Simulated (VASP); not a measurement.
Crystal: AlP.

```
CELL_PARAMETERS angstrom
0.00000 2.68866 2.68866
2.68866 0.00000 2.68866
2.68866 2.68866 0.00000
ATOMIC_POSITIONS crystal
P 0.75000 0.75000 0.75000
Al 0.00000 0.00000 0.00000
```

This cell differs from its parent crystal: volume scaled by 0.96.

Base run:

- Program: VASP 6.6.1
- Functional: PBEsol
- Potentials or basis: VASP PAW PBE potentials, release 64 (P, Al)
- Cutoff: 500 eV
- k mesh: 8 × 8 × 8
- Occupations: fermi-dirac, width 0.05 eV
- Spin: no spin polarisation

Its results: band gap on the k mesh 1.34 eV, indirect (least direct gap 3.56 eV); pressure 5.0 GPa.

Task: The run is repeated on the same cell with these changes: functional from PBEsol to PBE. What comes out?

Result: Band gap on the k mesh 1.48 eV, indirect (least direct gap 3.68 eV); pressure 6.8 GPa.

PBE binds less tightly than PBEsol, so the same cell stands under more pressure.

Caveats: the PAW data sets were made with another functional, which shifts forces and pressure a little (some runs).

A k mesh can miss the band edges.

Wall time of the runs with 2 atoms in the input: PBE single point, 8.9 s on one MPI rank of Intel Xeon Platinum 8375C (Ice Lake); PBEsol single point, 19 s on one MPI rank of Intel Xeon 8259CL. Launch command: `mpirun -np 1 vasp_std > vasp.out`. This isn't a like-for-like benchmark. The hosts were shared with other jobs.
